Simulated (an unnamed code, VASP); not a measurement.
# One calculation of Zr4F, two programs

```
CELL_PARAMETERS angstrom
4.19779 0.00000 0.00000
0.00000 4.19779 0.00000
0.00000 0.00000 4.19779
ATOMIC_POSITIONS crystal
Zr 0.50000 0.50000 0.50000
Zr 0.00000 0.50000 0.50000
Zr 0.50000 0.00000 0.50000
Zr 0.50000 0.50000 0.00000
F 0.00000 0.00000 0.00000
```

Change from the starting cell: species swapped into the Mn4N type (Pm-3m, No. 221).

Alike in both runs: task relaxation of cell and atoms; functional PBE; k mesh 4 × 4 × 4; occupations gaussian, width 0.1 eV; no spin polarisation.

|  | VASP | unnamed code |
| --- | --- | --- |
| version | VASP 6.6.1 | unnamed code |
| potentials or method | VASP PAW PBE potentials, release 64 (Zr_sv, F_h), cutoff 910 eV | scalar-relativistic, plane waves, PAW |
| valence electrons in the cell | 55 | 55 |

|  | VASP | unnamed code | unnamed code less VASP |
| --- | --- | --- | --- |
| gap on the k mesh at the Fermi level, each at its own relaxed structure (eV) | none | none | - |
| relaxed volume (Å³/atom) | 25.56 | 28.18 | +2.615 |
| relaxed cell length with the largest relative difference (Å) | 5.037 | 5.204 | +0.1662 |

A gap of «none» marks a metal or a gap that the smearing closes. One of these differences is far larger than is usual between the two programs; its cause wasn't traced.

The k mesh is coarse, so the values compare programs but aren't converged. Noted on VASP's run: the cutoff is short for stress, so the pressure is rough; the volume moved by over 15 %.

Time and hardware:

- unnamed code: 97 s of wall time on 1 thread of an Intel Xeon at 2.5 GHz (Skylake/Cascade Lake), started by `dft run input.yaml --threads 1 --pin off --max-ram 2560MiB --backend cpu --events-out ev --progress --plain --runs-dir out`.

Each time is that of a single run on a shared host, so it is rough. The unnamed code's time covers its whole relaxation, of 11 steps. The unnamed code was a development build.
